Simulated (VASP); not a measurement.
AgBr:

```
CELL_PARAMETERS angstrom
0.00000 2.88916 2.88916
2.88916 0.00000 2.88916
2.88916 2.88916 0.00000
ATOMIC_POSITIONS crystal
Ag 0.00000 0.00000 0.00000
Br 0.50000 0.50000 0.50000
```

Base run:

| Quantity | Value |
| --- | --- |
| Program | VASP 6.6.1 |
| Functional | PBEsol |
| Dispersion | D4 |
| Potentials or basis | VASP PAW PBE potentials, release 64 (Ag, Br) |
| Cutoff | 500 eV |
| k mesh | 8 × 8 × 8 |
| Occupations | fermi-dirac, width 0.05 eV |
| Spin | no spin polarisation |

Its results: band gap on the k mesh 0.51 eV (least direct gap 2.39 eV); pressure -3.8 GPa.

**Question.** The run is repeated on the same cell with these changes: functional from PBEsol to BLYP. What comes out?

**Answer.** Band gap on the k mesh 0.75 eV (least direct gap 2.58 eV); pressure 0.3 GPa.

BLYP binds less tightly than PBEsol, so the same cell stands under more pressure.

Caveats: semilocal functionals underestimate gaps, and a narrow one can read as zero; the PAW data sets were made with another functional, which shifts forces and pressure a little; the cell stands under tension (at least some runs).

A k mesh can miss the band edges.

Wall-clock times with 2 atoms in the input: PBEsol+D4 single point, 40 s; BLYP+D4 single point, 62 s. They ran on one MPI rank of Intel Xeon 8259CL. Launch command: `mpirun -np 1 vasp_std > vasp.out`. Each time covers all that its run computed. The hosts were shared, so the times are rough.
